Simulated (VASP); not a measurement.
Wanted: the native input for a VASP 6.6.1 run.

```yaml
Task: single point
Functional: PBE
Dispersion: D3(BJ)
Potentials_or_basis: VASP PAW PBE potentials, release 64 (In_d, Sb)
Cutoff: 400 eV
k_mesh: 6 × 6 × 1
Occupations: gaussian, width 0.05 eV
Spin: no spin polarisation
Dipole_correction: yes
Further_INCAR_settings: ALGO = Normal; EDIFF = 1e-06; NBANDS = 26; NELMDL = -8
```

The structure of InSb lies in POSCAR:

```
InSb
1.0
    4.6453219063      0.0000000000      0.0000000000
   -2.3226609532      4.0229667796      0.0000000000
    0.0000000000      0.0000000000     19.0491162848
In Sb
2 2
Direct
    0.3333333333      0.6666666667      0.2768925374
    0.0000000000      1.0000000000      0.5957817736
    0.6666666667      0.3333333333      0.2362314310
    0.3333333333      0.6666666667      0.5551206672
```

One way to write it, as run:

INCAR

```
SYSTEM = InSb
PREC = Accurate
ENCUT = 400
EDIFF = 1E-6
ISMEAR = 0
SIGMA = 0.05
LREAL = .FALSE.
LASPH = .TRUE.
NELM = 120
ALGO = Normal
ISIF = 2
LWAVE = .FALSE.
LCHARG = .FALSE.
LDIPOL = .TRUE.
IDIPOL = 3
DIPOL = 0.5 0.5 0.416
GGA = PE
IVDW = 12
NBANDS = 26
GGA_COMPAT = .FALSE.
NELMDL = -8
```

KPOINTS

```
Automatic mesh
0
G
  6 6 1
  0 0 0
```

Potentials or basis: VASP PAW PBE potentials, release 64 (In_d, Sb).

Run with:

```bash
$ cat potpaw_PBE.64/In_d/POTCAR potpaw_PBE.64/Sb/POTCAR > POTCAR
$ mpirun -np 1 vasp_std > vasp.out
```

Results of the run:

* Largest force: 0.081 eV/Å
* Band gap on the k mesh: 0.11 eV, direct
* Dispersion energy per atom: -0.162 eV

Caveat: spin-orbit coupling is left out, which moves the levels of the heavy elements.

It took 64 s on 1 thread of Intel(R) Xeon(R) Platinum 8559C (Emerald Rapids), with other jobs on the host, peak memory 0.34 GiB.
